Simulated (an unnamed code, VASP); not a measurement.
One calculation of HfTi2Si2, two programs

```
Hf Ti Si
1.0
     4.41141    0.00000    0.00000
    -2.20570    3.82039    0.00000
     0.00000    0.00000    7.19118
Hf Ti Si
1 2 2
Cartesian
  2.2057 1.2735 3.5956
  0.0000 2.5469 3.5956
  0.0000 0.0000 0.0000
  2.2057 1.2735 6.0923
  2.2057 1.2735 1.0989
```

Alike in both runs: functional PBE; k mesh 12 × 12 × 6; occupations gaussian, width 0.1 eV; collinear spin.

The unnamed code relaxed the structure, and its values are those at the end. VASP's run is a single point on that final structure, the one shown.

|  | VASP | unnamed code |
| --- | --- | --- |
| version | VASP 6.6.1 | unnamed code |
| potentials or method | VASP PAW PBE potentials, release 64 (Hf_pv, Ti_sv, Si) | scalar-relativistic, plane waves, PAW |
| plane-wave cutoff (eV) | 520 | 420 |
| valence electrons in the cell | 42 | 58 |

```tsv
	VASP	unnamed code	unnamed code less VASP
gap on the k mesh at the Fermi level (eV)	none	none	-
pressure (GPa)	-0.2	0.0	+0.16
rms of the force components (eV/Å)	0.024	0.002	-0.0221
net moment per atom (μB)	0.00	0.48	+0.476
size of the moment on the site where the two differ most (μB)	0.00	0.93	+0.928
```

The net moments are unlike, so the other rows may belong to different states. Site moments also hang on the region over which each program counts them. A gap of «none» marks a metal or a gap that the smearing closes. VASP's potentials hold 42 valence electrons a cell and the unnamed code's 58, so a difference there can come from the potentials and not from the codes.

Neither program's run includes spin-orbit coupling.

Time and hardware:

- unnamed code: 282 s of wall time on 1 thread of an Arm Neoverse V2, started by `dft run input.yaml --threads 1 --pin off --max-ram 2560MiB --backend cpu --events-out ev --progress --plain --runs-dir out`.

Each time is that of a single run on a host shared with other jobs, which can slow it. The unnamed code's time covers its whole relaxation, of 3 steps. The unnamed code was a development build.
